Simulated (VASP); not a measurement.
# Sb (P-3m1) in VASP: further runs

Runs on Sb. Level: PBE. Tasks: relaxation of cell and atoms, single point.

Everything below comes from runs of VASP 6.6.1. Logs are shortened: lines on timing, memory, paths and dates and some standing lists are left out, and cuts for length are marked.

## (1) The cell of the first run

It takes space group P-3m1 (No. 164, trigonal). Conventional cell: a = 4.252 Å, b = 4.252 Å, c = 9.706 Å, α = 90.00°, β = 90.00°, γ = 120.00°. Sb (site symmetry 3m) has 3 Sb at 2.92 Å within 3.8 Å. Within 3.8 Å of Sb (site symmetry 3m) lie 6 Sb at 2.92 to 3.48 Å.

The cell was generated, and may not be a known phase.

## (2) Relaxation of cell and atoms, PBE

Input file INCAR:

```
SYSTEM = Sb
PREC = Accurate
ENCUT = 600
EDIFF = 1E-6
ISMEAR = 0
SIGMA = 0.1
LREAL = .FALSE.
LASPH = .TRUE.
NELM = 60
ALGO = Normal
ISIF = 3
LWAVE = .FALSE.
LCHARG = .FALSE.
GGA = PE
IBRION = 2
NSW = 100
EDIFFG = -0.01
```

Input file KPOINTS:

```
Automatic mesh
0
G
  12 12 6
  0 0 0
```

Input file POSCAR:

```
Sb
1.0
    4.2524400684     -0.0000000289      0.0000000000
   -2.1262200092      3.6827211418      0.0000000000
    0.0000000000      0.0000000000      9.7057662000
Sb
4
Direct
    0.0000000000      0.0000000000      0.7892080000
    0.0000000000      0.0000000000      0.2107920000
    0.3333333333      0.6666666667      0.6269890000
    0.6666666667      0.3333333333      0.3730110000
```

Potentials or basis: VASP PAW PBE potentials, release 64 (Sb).

Started as:

```bash
cat potpaw_PBE.64/Sb/POTCAR > POTCAR
mpirun -np 1 vasp_std > vasp.out
```

OUTCAR:

```text
SYSTEM = Sb
   PREC = Accurate
   ENCUT = 600
   EDIFF = 1E-6
   ISMEAR = 0
   LREAL = .FALSE.
   LASPH = .TRUE.
   NELM = 60
   ISIF = 3
   GGA = PE
   IBRION = 2
   NSW = 100
   EDIFFG = -0.01

 ion  position               nearest neighbor table
   1  0.000  0.000  0.789-   3 2.92   3 2.92   3 2.92
   2  0.000  0.000  0.211-   4 2.92   4 2.92   4 2.92
   3  0.333  0.667  0.627-   1 2.92   1 2.92   1 2.92   4 3.48   4 3.48   4 3.48
   4  0.667  0.333  0.373-   2 2.92   2 2.92   2 2.92   3 3.48   3 3.48   3 3.48

  LATTYP: Found a hexagonal cell.
 ALAT       =     4.2524400684
 C/A-ratio  =     2.2823992917

  Lattice vectors:

 A1 = (   4.2524400684,  -0.0000000289,   0.0000000000)
 A2 = (  -2.1262200092,   3.6827211418,   0.0000000000)
 A3 = (   0.0000000000,   0.0000000000,   9.7057662000)

Analysis of symmetry for initial positions (statically):
=====================================================================
 Subroutine PRICEL returns:
 Original cell was already a primitive cell.

 Routine SETGRP: Setting up the symmetry group for a
 hexagonal supercell.

 Subroutine GETGRP returns: Found 12 space group operations
 (whereof 12 operations were pure point group operations)
 out of a pool of 24 trial point group operations.

The static configuration has the point symmetry D_3d.

Analysis of symmetry for dynamics (positions and initial velocities):
=====================================================================
 Subroutine PRICEL returns:
 Original cell was already a primitive cell.

 Routine SETGRP: Setting up the symmetry group for a
 hexagonal supercell.

 Subroutine GETGRP returns: Found 12 space group operations
 (whereof 12 operations were pure point group operations)
 out of a pool of 24 trial point group operations.

The dynamic configuration has the point symmetry D_3d.

 Subroutine INISYM returns: Found 12 space group operations
 (whereof 12 operations are pure point group operations),
 and found     1 'primitive' translations

----------------------------------------------------------------------------------------

                                     Primitive cell

  volume of cell :     151.9976

  direct lattice vectors                    reciprocal lattice vectors
     4.252440068 -0.000000029  0.000000000     0.235159106  0.135769171  0.000000000
    -2.126220009  3.682721142  0.000000000     0.000000002  0.271538345  0.000000000
     0.000000000  0.000000000  9.705766200     0.000000000  0.000000000  0.103031536

  length of vectors
     4.252440068  4.252440068  9.705766200     0.271538345  0.271538345  0.103031536

  position of ions in fractional coordinates (direct lattice)
     0.000000000  0.000000000  0.789208000
     0.000000000  0.000000000  0.210792000
     0.333333333  0.666666667  0.626989000
     0.666666667  0.333333333  0.373011000

  ion indices of the primitive-cell ions
   primitive index   ion index
                 1           1
                 2           2
                 3           3
                 4           4

----------------------------------------------------------------------------------------

 KPOINTS: Automatic mesh

Automatic generation of k-mesh.
 Grid dimensions read from file:
 generate k-points for:   12   12    6

 Generating k-lattice:

  Cartesian coordinates                     Fractional coordinates (reciprocal lattice)
     0.019596592  0.011314098  0.000000000     0.083333333  0.000000000  0.000000000
     0.000000000  0.022628195  0.000000000     0.000000000  0.083333333  0.000000000
     0.000000000  0.000000000  0.017171923     0.000000000  0.000000000  0.166666667

  Length of vectors
     0.022628195  0.022628195  0.017171923

  Shift w.r.t. Gamma in fractional coordinates (k-lattice)
     0.000000000  0.000000000  0.000000000

 Subroutine IBZKPT returns following result:
 ===========================================

 Found    100 irreducible k-points:

 Following reciprocal coordinates:
            Coordinates               Weight
  0.000000  0.000000  0.000000      1.000000
  0.083333  0.000000  0.000000      6.000000
  0.166667  0.000000  0.000000      6.000000
  0.250000  0.000000  0.000000      6.000000
  0.333333  0.000000  0.000000      6.000000
  0.416667 -0.000000  0.000000      6.000000
[... 16 lines left out ...]
  0.166667  0.000000  0.166667      6.000000
  0.000000  0.166667  0.166667      6.000000
 [... further k-points ...]
   k-points           NKPTS =    100   k-points in BZ     NKDIM =    100   number of bands    NBANDS=     14
   number of dos      NEDOS =    301   number of ions     NIONS =      4
   total plane-waves  NPLWV = 103680
   dimension x,y,z NGX =    36 NGY =   36 NGZ =   80
   dimension x,y,z NGXF=    72 NGYF=   72 NGZF=  160
   ions per type =               4
   NGX,Y,Z   is equivalent  to a cutoff of  14.07, 14.07, 13.70 a.u.
   NGXF,Y,Z  is equivalent  to a cutoff of  28.15, 28.15, 27.41 a.u.
 SYSTEM =  Sb
   PREC   = accura    normal or accurate (medium, high low for compatibility)
   ISTART =      0    job   : 0-new  1-cont  2-samecut
   ICHARG =      2    charge: 1-file 2-atom 10-const
   ISPIN  =      1    spin polarized calculation?
   LNONCOLLINEAR =      F non collinear calculations
   LSORBIT =      F    spin-orbit coupling
   LASPH  =      T    aspherical Exc in radial PAW
   ENCUT  =  600.0 eV  44.10 Ry    6.64 a.u.   8.49  8.49 19.38*2*pi/ulx,y,z
   NELM   =     60;   NELMIN=  2; NELMDL= -5     # of ELM steps
   EDIFF  = 0.1E-05   stopping-criterion for ELM
   LREAL  =      F    real-space projection
   EDIFFG = -.1E-01   stopping-criterion for IOM
   NSW    =    100    number of steps for IOM
   IBRION =      2    ionic relax: 0-MD 1-quasi-New 2-CG
   NFREE  =      1    steps in history (QN), initial steepest desc. (CG)
   ISIF   =      3    stress and relaxation
   ISYM   =      2    0-nonsym 1-usesym 2-fastsym
   POTIM  = 0.5000    time-step for ionic-motion
   TEBEG  =    0.0;   TEEND  =   0.0 temperature during run
   PSTRESS=    0.0 pullay stress
   NELECT =      20.0000    total number of electrons
   NUPDOWN=      -1.0000    fix difference up-down
   EMIN   =  10.00;   EMAX   =-10.00  energy-range for DOS
   EFERMI =   0.00;   METHOD = LEGACY
   ISMEAR =     0;   SIGMA  =   0.10  broadening in eV -4-tet -1-fermi 0-gaus
   EFERMI_NEDOS =   21; number of points for ismear=-14 and -15
   IALGO  =     38    algorithm
   IMIX   =      4    mixing-type and parameters
     AMIX     =   0.40;   BMIX     =  1.00
     AMIX_MAG =   1.60;   BMIX_MAG =  1.00
  volume/ion in A,a.u.               =      38.00       256.43
  Fermi-wavevector in a.u.,A,eV,Ry     =   0.832669  1.573517  9.433438  0.693338
  Thomas-Fermi vector in A             =   1.945764
   LORBIT       =      0    0 simple, 1 ext, 2 COOP (PROOUT), +10 PAW based schemes
   GGA     = PE    functional components
   LHFCALC =     F    Hartree Fock is set to
   AEXX    =    0.0000 exact exchange contribution
   IVDW    =     0    specifies the selected vdW correction
   LEPSILON=     F    determine dielectric tensor
   LRPA    =     F    only Hartree local field effects (RPA)
 conjugate gradient relaxation of ions
 non-spin polarized calculation
 Gauss-broadening in eV      SIGMA  =   0.10
  energy-cutoff  :      600.00
  volume of cell :      152.00
 maximum number of plane-waves:      5126
 NGX is ok and might be reduce to    36

--------------------------------------- Ionic step        1  -------------------------------------------

 number of electron      20.0000001 magnetization

 Free energy of the ion-electron system (eV)
  ---------------------------------------------------
  ext. energy  EPLUGINS =         0.00000000
  ---------------------------------------------------
  free energy    TOTEN  =       -16.33156304 eV

  energy without entropy =      -16.32856186  energy(sigma->0) =      -16.33006245

------------------------ aborting loop because EDIFF is reached ----------------------------------------

  FORCE on cell =-STRESS in cart. coord.  units (eV):
  Direction    XX          YY          ZZ          XY          YZ          ZX
  --------------------------------------------------------------------------------------
  -------------------------------------------------------------------------------------
  Total        0.0582464      0.0582464      0.1269656     -0.0000000      0.0000000      0.0000000
  in kB        0.6139643      0.6139643      1.3383198     -0.0000000      0.0000000      0.0000000
  external PRESSURE =       0.8554161 kB  Pullay stress =       0.0000000 kB
[... 99 lines left out ...]
  energy  without entropy=      -16.3289197639  energy(sigma->0) =      -16.33039960

--------------------------------------- Ionic step        4  -------------------------------------------

 number of electron      20.0000001 magnetization

 Free energy of the ion-electron system (eV)
  ---------------------------------------------------
  ext. energy  EPLUGINS =         0.00000000
  ---------------------------------------------------
  free energy    TOTEN  =       -16.33197477 eV

  energy without entropy =      -16.32903936  energy(sigma->0) =      -16.33050707

 E-fermi :   5.0724     XC(G=0):  -8.3169

 val. band max:        5.0608423976   @ k =   0.0833   0.0833   0.0000
 cond. band min:       5.1203238424   @ k =   0.0000   0.0833   0.1667
 fundamental gap:      0.0594814448
 Fermi energy:         5.0724287538

 k-point     1 :       0.0000    0.0000    0.0000
  band No.  band energies     occupation
      1      -7.2272      2.00000
      2      -6.5862      2.00000
      3      -3.0366      2.00000
      4      -0.9912      2.00000
      5       2.7424      2.00000
      6       3.6812      2.00000
      7       3.6812      2.00000
      8       3.8692      2.00000
      9       3.8692      2.00000
     10       4.9124      1.97639
     11       5.3920      0.00001
     12       6.2016      0.00000
     13       6.2016      0.00000
     14       6.8105      0.00000
[... 375 lines left out ...]
 k-point    24 :       0.0000    0.1667    0.1667
  band No.  band energies     occupation
      1      -6.9453      2.00000
      2      -6.3403      2.00000
      3      -2.9253      2.00000
      4      -1.4505      2.00000
      5       1.8768      2.00000
      6       2.5983      2.00000
      7       3.0319      2.00000
      8       3.1892      2.00000
      9       3.5917      2.00000
     10       4.4447      2.00000
     11       5.9042      0.00000
     12       6.4929      0.00000
     13       6.7232      0.00000
     14       6.9406      0.00000

 [... further k-points ...]

------------------------ aborting loop because EDIFF is reached ----------------------------------------

  FORCE on cell =-STRESS in cart. coord.  units (eV):
  Direction    XX          YY          ZZ          XY          YZ          ZX
  --------------------------------------------------------------------------------------
  -------------------------------------------------------------------------------------
  Total       -0.0228677     -0.0228677     -0.0314851      0.0000000      0.0000000      0.0000000
  in kB       -0.2408797     -0.2408797     -0.3316520      0.0000000      0.0000000      0.0000000
  external PRESSURE =      -0.2711371 kB  Pullay stress =       0.0000000 kB
[... 19 lines left out ...]
  FREE ENERGIE OF THE ION-ELECTRON SYSTEM (eV)
  ---------------------------------------------------
  free  energy   TOTEN  =       -16.3319747742 eV

  energy  without entropy=      -16.3290393570  energy(sigma->0) =      -16.33050707

 reached required accuracy - stopping structural energy minimisation
```

Run time: 5.9 min. Hardware: 1 thread of Intel Xeon Platinum 8259CL at 2.50GHz (Skylake/Cascade Lake), shared host; peak memory 0.47 GiB.

What came out:

| Item | Value |
| --- | --- |
| Free energy | -16.3320 eV |
| Relaxed volume | 38.03 Å³/atom |
| Relaxed cell | a = 4.252 Å, b = 4.252 Å, c = 9.715 Å, α = 90.00°, β = 90.00°, γ = 120.00° |
| Space group after relaxing (to 0.1 Å) | P-3m1 (No. 164) |
| Energy gained by relaxing | 0.1 meV/atom |
| Ionic steps | 4 |
| Pressure after relaxing | 0.0 GPa |
| Largest force after relaxing | 0.008 eV/Å |
| Band gap on the k mesh | zero (bands 10 and 11 overlap by 0.32 eV) |

Forces in eV/Å, atoms in the order of the input:
```
Sb   0.000  0.000  0.008
Sb   0.000  0.000 -0.008
Sb   0.000  0.000 -0.007
Sb   0.000  0.000  0.007
```

The path:
```csv
step,energy change (eV),largest force (eV/Å),pressure (GPa),volume (Å³)
1,0.0000,0.0583,0.09,152.00
2,-0.0003,0.0074,-0.10,152.44
3,-0.0003,0.0143,-0.06,152.31
4,-0.0004,0.0077,-0.03,152.10
```

Final structure:
```yaml
crystal:
  lattice:
    - [4.25196, 0.00000, 0.00000]
    - [-2.12598, 3.68230, 0.00000]
    - [0.00000, 0.00000, 9.71460]
  atoms:
    - { symbol: Sb, position: [0.00000, 0.00000, 0.78950] }
    - { symbol: Sb, position: [0.00000, 0.00000, 0.21050] }
    - { symbol: Sb, position: [0.33333, 0.66667, 0.62668] }
    - { symbol: Sb, position: [0.66667, 0.33333, 0.37332] }
```

Caveat: spin-orbit coupling is left out, which moves the levels of the heavy elements.

(Part 1 of 2 ends here.)

The gap in the log of VASP goes by the Fermi energy; the results here count the filled bands.